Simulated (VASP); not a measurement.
A run of VASP 6.6.1 is set up as follows.

Contents of INCAR:

```
SYSTEM = MgO
PREC     = Accurate       ! precision mode
ENCUT    = 520            ! plane-wave cutoff, eV
EDIFF    = 1E-6           ! SCF threshold, eV
ISMEAR   = 0              ! smearing method
SIGMA    = 0.02           ! smearing width, eV
LREAL    = .False.        ! projectors in reciprocal space
LASPH    = .True.         ! aspherical terms in the spheres
NELM     = 120            ! most SCF steps
ALGO     = Normal         ! electronic algorithm
ISIF     = 2              ! what is computed and relaxed
LWAVE    = .False.        ! write WAVECAR
LCHARG   = .False.        ! write CHGCAR
LDIPOL   = .True.       
IDIPOL   = 3            
DIPOL    = 0.5 0.5 0.500
NBANDS   = 11             ! bands
GGA_COMPAT= .False.      
NELMDL   = -8
```

Contents of KPOINTS:

```
regular mesh
0
Gamma
  9 9 1
  0 0 0
```

POSCAR

```
MgO
1.0
    3.2910000000      0.0000000000      0.0000000000
   -1.6455000000      2.8500896038      0.0000000000
    0.0000000000      0.0000000000     28.0000000000
Mg O
1 1
Direct
    0.3333333333      0.6666666667      0.5076607143
    0.6666666667      0.3333333333      0.4923392857
```

Potentials or basis: VASP PAW LDA potentials, release 64 (Mg, O).

Command:

```console
$ cat potpaw_LDA.64/Mg/POTCAR potpaw_LDA.64/O/POTCAR > POTCAR
$ mpirun -np 1 vasp_std > vasp.out
```

**Question.** What does it give for the largest force?

**Answer.** 2.293 eV/Å.

**Question.** Predict the band gap on the k mesh.

**Answer.** 2.22 eV, indirect (least direct gap 2.30 eV).

Forces on the atoms (eV/Å):
```
Mg   0.000  0.000 -2.293
O    0.000  0.000  2.293
```

Time and hardware: the LDA single point behind this (2 atoms in its input) took 58 s on one MPI rank of AMD EPYC 7R43 (Zen 3). The host was shared with other jobs, which can slow a run.
